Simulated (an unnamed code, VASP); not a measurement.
# AgBr: VASP beside the unnamed code

POSCAR

```
AgBr
1.0
    4.0921161929      0.0000000000      0.0414619150
    0.0000000000      4.0919047222      0.0000000000
   -0.0576709946      0.0000000000      5.7835260858
Ag Br
2 2
Direct
    0.7499714111      0.7500000000      0.7499778864
    0.2500285889      0.2500000000      0.2500221136
    0.2499844905      0.2500000000      0.7500035537
    0.7500155095      0.7500000000      0.2499964463
```

The input INCAR.step1:

```
SYSTEM = AgBr
PREC = Accurate ; ENCUT = 400
EDIFF = 1E-5 ; ISMEAR = 0
SIGMA = 0.01 ; LREAL = .FALSE.
LASPH = .TRUE. ; NELM = 120
ALGO = Normal ; ISIF = 2
LWAVE = .TRUE. ; LCHARG = .FALSE.
GGA = PE ; NBANDS = 26
GGA_COMPAT = .FALSE.
```

File INCAR.step2:

```
SYSTEM = AgBr
PREC = Accurate ; ENCUT = 400
EDIFF = 1E-6 ; ISMEAR = 0
SIGMA = 0.01 ; LREAL = .FALSE.
LASPH = .TRUE. ; NELM = 120
ALGO = Normal ; ISIF = 2
LWAVE = .FALSE. ; LCHARG = .FALSE.
GGA = PE ; LHFCALC = .TRUE.
AEXX = 0.4 ; HFSCREEN = 0.5
PRECFOCK = Normal ; ISTART = 1
NBANDS = 26 ; GGA_COMPAT = .FALSE.
```

Contents of KPOINTS:

```
Automatic mesh
0
G
  4 4 2
  0 0 0
```

Input for the unnamed code:

```yaml
crystal:
  lattice:
    - [4.0921161929, 0.0, 0.041461915]
    - [0.0, 4.0919047222, 0.0]
    - [-0.0576709946, 0.0, 5.7835260858]
  atoms:
    - { symbol: Ag, position: [0.7499714111, 0.75, 0.7499778864] }
    - { symbol: Ag, position: [0.2500285889, 0.25, 0.2500221136] }
    - { symbol: Br, position: [0.2499844905, 0.25, 0.7500035537] }
    - { symbol: Br, position: [0.7500155095, 0.75, 0.2499964463] }
kpoints:
  mp_grid: { grid: [4, 4, 2] }
hamiltonian:
  xc: { exchange: pbe, correlation: pbe, exx: { coeff: 0.4, omega: 0.5 } }
scf:
  occupations: { method: fixed }
  n_extra_bands: 5
output:
  forces: true
  stress: true
  eigenvalues: true
```

Alike in both runs: task single point; functional PBE-based screened hybrid with 40 % exact exchange with a share of 0.4 of exact exchange and HFSCREEN = 0.5; k mesh 4 × 4 × 2; no spin polarisation.

```csv
,VASP,unnamed code
version,VASP 6.6.1,unnamed code
potentials or method,"VASP PAW PBE potentials, release 64 (Ag, Br)",plane waves
plane-wave cutoff (eV),400,420
occupations,"gaussian, width 0.01 eV",fixed
valence electrons in the cell,36,52
```

The unnamed code gave:

```
gap on the k mesh at the Fermi level (eV)                     : 2.01
pressure (GPa)                                                : 1.2
traceless stress, the component that is largest in VASP (GPa) : -0.41
```

Which values does VASP return?

gap on the k mesh at the Fermi level (eV): 1.98; pressure (GPa): 0.9; traceless stress, the component that is largest in VASP (GPa): -0.41.

VASP's potentials were made for PBE, not for PBE-based screened hybrid with 40 % exact exchange. VASP's potentials hold 36 valence electrons a cell and the unnamed code's 52, so a difference there can come from the potentials and not from the codes. The unnamed code's warnings: stress exchange threshold loose, stress scf threshold loose.

The k mesh is coarse, so the values compare programs but aren't converged.

Run times:

- unnamed code: 34 s of wall time on 4 threads of an Arm Neoverse N1, started by `dft run input.yaml --threads 4 --pin off --max-ram 4608MiB --backend cpu --events-out ev --progress --plain --runs-dir out`.

Each time is that of a single run on a host shared with other jobs, which can slow it. A time includes anything else that the run computed. The unnamed code was a development build.
